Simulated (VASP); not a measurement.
Here is a VASP 6.6.1 calculation.

The input INCAR:

```
PREC = Accurate
ENCUT = 520
EDIFF = 1E-6
ISMEAR = -1
SIGMA = 0.0169
LREAL = F
LASPH = T
NELM = 80
ALGO = Normal
ISIF = 2
LWAVE = F
LCHARG = F
GGA = PE
NBANDS = 66
```

File KPOINTS:

```
Automatic mesh
0
Gamma
  7 7 7
```

The input POSCAR:

```
Sc5Ge4
1.0
    0.0000000000      0.0000000000      3.5025300000
    5.0029220000     -5.0029220000      1.7512650000
    5.0029220000      5.0029220000     -1.7512650000
Sc Ge
5 4
Direct
    0.0000000000      0.0000000000      0.0000000000
    0.3682000000      0.9368000000      0.6732000000
    0.3050000000      0.3268000000      0.9368000000
    0.6318000000      0.0632000000      0.3268000000
    0.6950000000      0.6732000000      0.0632000000
    0.2840000000      0.7678000000      0.3358000000
    0.0518000000      0.6642000000      0.7678000000
    0.7160000000      0.2322000000      0.6642000000
    0.9482000000      0.3358000000      0.2322000000
```

Potentials or basis: VASP PAW PBE potentials, release 64 (Sc_sv, Ge_d).

The run is started by

```bash
$ cat potpaw_PBE.64/Sc_sv/POTCAR potpaw_PBE.64/Ge_d/POTCAR > POTCAR
$ mpirun -np 1 vasp_std > vasp.out
```

(1) Estimate the pressure.

(2) Estimate the largest force.

(3) What does it give for the band gap on the k mesh?

## Answers

(1) 15.2 GPa.

(2) 0.698 eV/Å.

(3) zero (an odd number of electrons rules out a gap without spin polarisation).

Caveat: the cell stands under pressure; an odd number of electrons without spin polarisation forces a metal; a magnetic or distorted state may lie lower.

The PBE single point behind this (9 atoms in its input) took 23 min on one MPI rank of Intel Xeon 8259CL. The host was shared with other jobs.
